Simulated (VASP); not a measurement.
# Si in VASP: single point with PBE

Aim: the single point of Si with PBE.

Everything below comes from runs of VASP 6.6.1. Logs are shortened: lines on timing, memory, paths and dates and some standing lists are left out, and cuts for length are marked.

### Step 1. The cell of the first run

The cell holds a slab with vacuum, 6 atoms: a = 3.847 Å, b = 3.847 Å, c = 21.067 Å, α = 90.00°, β = 90.00°, γ = 120.00°.

### Step 2. Single point, PBE

INCAR

```
SYSTEM = Si
  PREC = Accurate
  ENCUT = 400
  EDIFF = 1E-6
  ISMEAR = 0
  SIGMA = 0.03
  LREAL = .FALSE.
  LASPH = .TRUE.
  NELM = 120
  ALGO = Normal
  ISIF = 2
  LWAVE = .FALSE.
  LCHARG = .TRUE.
  LDIPOL = .TRUE.
  IDIPOL = 3
  DIPOL = 0.5 0.5 0.500
  GGA = PE
  LELF = .TRUE.
  LVHAR = .TRUE.
  LVACPOTAV = .TRUE.
  NBANDS = 21
  GGA_COMPAT = .FALSE.
  NELMDL = -8
```

KPOINTS

```
regular mesh
0
G
  9 9 1
  0 0 0
```

POSCAR

```
Si
1.0
    3.8466609236     -0.0000000289      0.0000000000
   -1.9233304368      3.3313060940      0.0000000000
    0.0000000000      0.0000000000     21.0668000000
Si
6
Direct
    0.0000000000      0.0000000000      0.3332092014
    0.6666666667      0.3333333333      0.3661009202
    0.6666666667      0.3333333333      0.4816641196
    0.3333333333      0.6666666667      0.5183358797
    0.3333333333      0.6666666667      0.6338990803
    0.0000000000      0.0000000000      0.6667907987
```

Potentials or basis: VASP PAW PBE potentials, release 64 (Si).

Launch:

```bash
$ cat potpaw_PBE.64/Si/POTCAR > POTCAR
$ mpirun -np 1 vasp_std > vasp.out
```

OUTCAR:

```text
SYSTEM = Si
   PREC = Accurate
   ENCUT = 400
   EDIFF = 1E-6
   ISMEAR = 0
   LREAL = .FALSE.
   LASPH = .TRUE.
   NELM = 120
   ISIF = 2
   GGA = PE
   NELMDL = -8

 ion  position               nearest neighbor table
   1  0.000  0.000  0.333-   2 2.33   2 2.33   2 2.33
   2  0.667  0.333  0.366-   1 2.33   1 2.33   1 2.33   3 2.43
   3  0.667  0.333  0.482-   4 2.35   4 2.35   4 2.35   2 2.43
   4  0.333  0.667  0.518-   3 2.35   3 2.35   3 2.35   5 2.43
   5  0.333  0.667  0.634-   6 2.33   6 2.33   6 2.33   4 2.43
   6  0.000  0.000  0.667-   5 2.33   5 2.33   5 2.33

  LATTYP: Found a hexagonal cell.
 ALAT       =     3.8466609236
 C/A-ratio  =     5.4766459583

  Lattice vectors:

 A1 = (   3.8466609236,  -0.0000000289,   0.0000000000)
 A2 = (  -1.9233304368,   3.3313060940,   0.0000000000)
 A3 = (   0.0000000000,   0.0000000000,  21.0668000000)

Analysis of symmetry for initial positions (statically):
=====================================================================
 Subroutine PRICEL returns:
 Original cell was already a primitive cell.

 Routine SETGRP: Setting up the symmetry group for a
 hexagonal supercell.

 Subroutine GETGRP returns: Found 12 space group operations
 (whereof 12 operations were pure point group operations)
 out of a pool of 24 trial point group operations.

The static configuration has the point symmetry D_3d.

Analysis of symmetry for dynamics (positions and initial velocities):
=====================================================================
 Subroutine PRICEL returns:
 Original cell was already a primitive cell.

 Routine SETGRP: Setting up the symmetry group for a
 hexagonal supercell.

 Subroutine GETGRP returns: Found 12 space group operations
 (whereof 12 operations were pure point group operations)
 out of a pool of 24 trial point group operations.

The dynamic configuration has the point symmetry D_3d.

 Subroutine INISYM returns: Found 12 space group operations
 (whereof 12 operations are pure point group operations),
 and found     1 'primitive' translations

----------------------------------------------------------------------------------------

                                     Primitive cell

  volume of cell :     269.9585

  direct lattice vectors                    reciprocal lattice vectors
     3.846660924 -0.000000029  0.000000000     0.259965727  0.150091280  0.000000000
    -1.923330437  3.331306094  0.000000000     0.000000002  0.300182564  0.000000000
     0.000000000  0.000000000 21.066800000     0.000000000  0.000000000  0.047468054

  length of vectors
     3.846660924  3.846660924 21.066800000     0.300182564  0.300182564  0.047468054

  position of ions in fractional coordinates (direct lattice)
     0.000000000  0.000000000  0.333209201
     0.666666667  0.333333333  0.366100920
     0.666666667  0.333333333  0.481664120
     0.333333333  0.666666667  0.518335880
     0.333333333  0.666666667  0.633899080
     0.000000000  0.000000000  0.666790799

  ion indices of the primitive-cell ions
   primitive index   ion index
                 1           1
                 2           2
                 3           3
                 4           4
                 5           5
                 6           6

----------------------------------------------------------------------------------------

 KPOINTS: regular mesh

Automatic generation of k-mesh.
 Grid dimensions read from file:
 generate k-points for:    9    9    1

 Generating k-lattice:

  Cartesian coordinates                     Fractional coordinates (reciprocal lattice)
     0.028885081  0.016676809  0.000000000     0.111111111  0.000000000  0.000000000
     0.000000000  0.033353618  0.000000000     0.000000000  0.111111111  0.000000000
     0.000000000  0.000000000  0.047468054     0.000000000  0.000000000  1.000000000

  Length of vectors
     0.033353618  0.033353618  0.047468054

  Shift w.r.t. Gamma in fractional coordinates (k-lattice)
     0.000000000  0.000000000  0.000000000

 Subroutine IBZKPT returns following result:
 ===========================================

 Found     12 irreducible k-points:

 Following reciprocal coordinates:
            Coordinates               Weight
  0.000000  0.000000  0.000000      1.000000
  0.111111 -0.000000  0.000000      6.000000
  0.222222 -0.000000  0.000000      6.000000
  0.333333 -0.000000  0.000000      6.000000
  0.444444 -0.000000  0.000000      6.000000
  0.111111  0.111111  0.000000      6.000000
  0.222222  0.111111  0.000000     12.000000
  0.333333  0.111111  0.000000     12.000000
  0.444444  0.111111  0.000000      6.000000
  0.222222  0.222222  0.000000      6.000000
  0.333333  0.222222  0.000000     12.000000
  0.333333  0.333333  0.000000      2.000000
   k-points           NKPTS =     12   k-points in BZ     NKDIM =     12   number of bands    NBANDS=     21
   number of dos      NEDOS =    301   number of ions     NIONS =      6
   total plane-waves  NPLWV = 109760
   dimension x,y,z NGX =    28 NGY =   28 NGZ =  140
   dimension x,y,z NGXF=    56 NGYF=   56 NGZF=  280
   ions per type =               6
   NGX,Y,Z   is equivalent  to a cutoff of  12.10, 12.10, 11.05 a.u.
   NGXF,Y,Z  is equivalent  to a cutoff of  24.20, 24.20, 22.10 a.u.
 SYSTEM =  Si
   PREC   = accura    normal or accurate (medium, high low for compatibility)
   ISTART =      0    job   : 0-new  1-cont  2-samecut
   ICHARG =      2    charge: 1-file 2-atom 10-const
   ISPIN  =      1    spin polarized calculation?
   LNONCOLLINEAR =      F non collinear calculations
   LSORBIT =      F    spin-orbit coupling
   LASPH  =      T    aspherical Exc in radial PAW
   ENCUT  =  400.0 eV  29.40 Ry    5.42 a.u.   6.27  6.27 34.35*2*pi/ulx,y,z
   NELM   =    120;   NELMIN=  2; NELMDL= -8     # of ELM steps
   EDIFF  = 0.1E-05   stopping-criterion for ELM
   LREAL  =      F    real-space projection
   EDIFFG = 0.1E-04   stopping-criterion for IOM
   NSW    =      0    number of steps for IOM
   IBRION =     -1    ionic relax: 0-MD 1-quasi-New 2-CG
   NFREE  =      0    steps in history (QN), initial steepest desc. (CG)
   ISIF   =      2    stress and relaxation
   ISYM   =      2    0-nonsym 1-usesym 2-fastsym
   POTIM  = 0.5000    time-step for ionic-motion
   TEBEG  =    0.0;   TEEND  =   0.0 temperature during run
   PSTRESS=    0.0 pullay stress
   NELECT =      24.0000    total number of electrons
   NUPDOWN=      -1.0000    fix difference up-down
   EMIN   =  10.00;   EMAX   =-10.00  energy-range for DOS
   EFERMI =   0.00;   METHOD = LEGACY
   ISMEAR =     0;   SIGMA  =   0.03  broadening in eV -4-tet -1-fermi 0-gaus
   EFERMI_NEDOS =   21; number of points for ismear=-14 and -15
   IALGO  =     38    algorithm
   IMIX   =      4    mixing-type and parameters
     AMIX     =   0.40;   BMIX     =  1.00
     AMIX_MAG =   1.60;   BMIX_MAG =  1.00
  volume/ion in A,a.u.               =      44.99       303.63
  Fermi-wavevector in a.u.,A,eV,Ry     =   0.730656  1.380739  7.263580  0.533858
  Thomas-Fermi vector in A             =   1.822680
   LORBIT       =      0    0 simple, 1 ext, 2 COOP (PROOUT), +10 PAW based schemes
   GGA     = PE    functional components
   LHFCALC =     F    Hartree Fock is set to
   AEXX    =    0.0000 exact exchange contribution
   IVDW    =     0    specifies the selected vdW correction
   LEPSILON=     F    determine dielectric tensor
   LRPA    =     F    only Hartree local field effects (RPA)
 non-spin polarized calculation
 Gauss-broadening in eV      SIGMA  =   0.03
  energy-cutoff  :      400.00
  volume of cell :      269.96
 maximum number of plane-waves:      4929
 NGX is ok and might be reduce to    28

 dipolmoment           0.000000      0.000000     -0.000000 electrons x Angstroem

 number of electron      24.0000001 magnetization

 dipolmoment           0.000000      0.000000      0.000000 electrons x Angstroem

 Free energy of the ion-electron system (eV)
  ---------------------------------------------------
  ext. energy  EPLUGINS =         0.00000000
  ---------------------------------------------------
  free energy    TOTEN  =       -30.15231130 eV

  energy without entropy =      -30.14916241  energy(sigma->0) =      -30.15073685

 E-fermi :  -0.0656     XC(G=0):  -4.9343

 val. band max:       -0.0689989185   @ k =   0.4444   0.1111   0.0000
 cond. band min:      -0.0546072418   @ k =   0.2222   0.2222   0.0000
 fundamental gap:      0.0143916766
 Fermi energy:        -0.0655744345

 k-point     1 :       0.0000    0.0000    0.0000
  band No.  band energies     occupation
      1     -11.7007      2.00000
      2     -11.0112      2.00000
      3     -10.1355      2.00000
      4      -5.8405      2.00000
      5      -3.6457      2.00000
      6      -1.1419      2.00000
[... 13 lines left out ...]
     20       3.3399      0.00000
     21       3.3714      0.00000

 k-point     2 :       0.1111   -0.0000    0.0000
  band No.  band energies     occupation
      1     -11.5574      2.00000
      2     -10.8683      2.00000
      3      -9.9919      2.00000
      4      -5.7758      2.00000
      5      -3.6225      2.00000
      6      -2.1815      2.00000
[... 13 lines left out ...]
     20       3.7311      0.00000
     21       3.7422      0.00000

 k-point     3 :       0.2222   -0.0000    0.0000
  band No.  band energies     occupation
      1     -11.1342      2.00000
      2     -10.4474      2.00000
      3      -9.5688      2.00000
      4      -5.7454      2.00000
      5      -4.1767      2.00000
      6      -3.4760      2.00000
[... 13 lines left out ...]
     20       4.8875      0.00000
     21       4.9449      0.00000
[... 169 lines left out ...]
 k-point    11 :       0.3333    0.2222    0.0000
  band No.  band energies     occupation
      1      -9.2842      2.00000
      2      -8.7546      2.00000
      3      -7.8655      2.00000
      4      -7.3249      2.00000
      5      -6.7910      2.00000
      6      -6.3402      2.00000
[... 13 lines left out ...]
     20       4.8576      0.00000
     21       5.5167      0.00000

 k-point    12 :       0.3333    0.3333    0.0000
  band No.  band energies     occupation
      1      -8.6677      2.00000
      2      -8.6677      2.00000
      3      -7.5399      2.00000
      4      -7.5058      2.00000
      5      -6.9003      2.00000
      6      -6.9003      2.00000
[... 13 lines left out ...]
     20       5.9100      0.00000
     21       5.9100      0.00000

------------------------ aborting loop because EDIFF is reached ----------------------------------------

  FORCE on cell =-STRESS in cart. coord.  units (eV):
  Direction    XX          YY          ZZ          XY          YZ          ZX
  --------------------------------------------------------------------------------------
  -------------------------------------------------------------------------------------
  Total        0.6629939      0.6629939     -0.0531558     -0.0000000      0.0000000      0.0000000
  in kB        3.9348041      3.9348041     -0.3154744     -0.0000000      0.0000000      0.0000000
  external PRESSURE =       2.5180446 kB  Pullay stress =       0.0000000 kB

 VOLUME and BASIS-vectors are now :
 -----------------------------------------------------------------------------
  energy-cutoff  :      400.00
  volume of cell :      269.96
      direct lattice vectors                 reciprocal lattice vectors
     3.846660924 -0.000000029  0.000000000     0.259965727  0.150091280  0.000000000
    -1.923330437  3.331306094  0.000000000     0.000000002  0.300182564  0.000000000
     0.000000000  0.000000000 21.066800000     0.000000000  0.000000000  0.047468054

 POSITION                                       TOTAL-FORCE (eV/Angst)
 -----------------------------------------------------------------------------------
      0.00000      0.00000      7.01965         0.000000      0.000000      0.005874
      1.92333      1.11044      7.71257         0.000000     -0.000000     -0.000901
      1.92333      1.11044     10.14712        -0.000000      0.000000     -0.000301
      0.00000      2.22087     10.91968         0.000000     -0.000000      0.000301
      0.00000      2.22087     13.35423         0.000000      0.000000      0.000901
      0.00000      0.00000     14.04715        -0.000000     -0.000000     -0.005874
 -----------------------------------------------------------------------------------
    total drift:                                0.000000     -0.000000      0.000000

  FREE ENERGIE OF THE ION-ELECTRON SYSTEM (eV)
  ---------------------------------------------------
  free  energy   TOTEN  =       -30.1523113008 eV

  energy  without entropy=      -30.1491624073  energy(sigma->0) =      -30.15073685

 vacuum level on the upper side and lower side of the slab         4.745         4.745
```

Run time: 1.8 min. Hardware: 1 thread of Intel Xeon 8481C, shared host; peak memory 0.32 GiB.

What came out:

| Quantity | Value |
| --- | --- |
| Free energy | -30.1523 eV |
| Largest force | 0.006 eV/Å |
| Band gap on the k mesh | zero (bands 12 and 13 overlap by 0.01 eV) |

Forces on the atoms (eV/Å):
```
Si   0.000  0.000  0.006
Si   0.000  0.000 -0.001
Si   0.000  0.000  0.000
Si   0.000  0.000  0.000
Si   0.000  0.000  0.001
Si   0.000  0.000 -0.006
```

Levels at points of the mesh, in eV from the Fermi level:
| k point | band 8 | band 9 | band 10 | band 11 | band 12 | band 13 | band 14 | band 15 | band 16 | band 17 |
| --- | --- | --- | --- | --- | --- | --- | --- | --- | --- | --- |
| (0.00, 0.00, 0.00) | -0.75 | -0.75 | -0.68 | -0.30 | -0.30 | 0.99 | 1.69 | 2.45 | 2.73 | 3.02 |
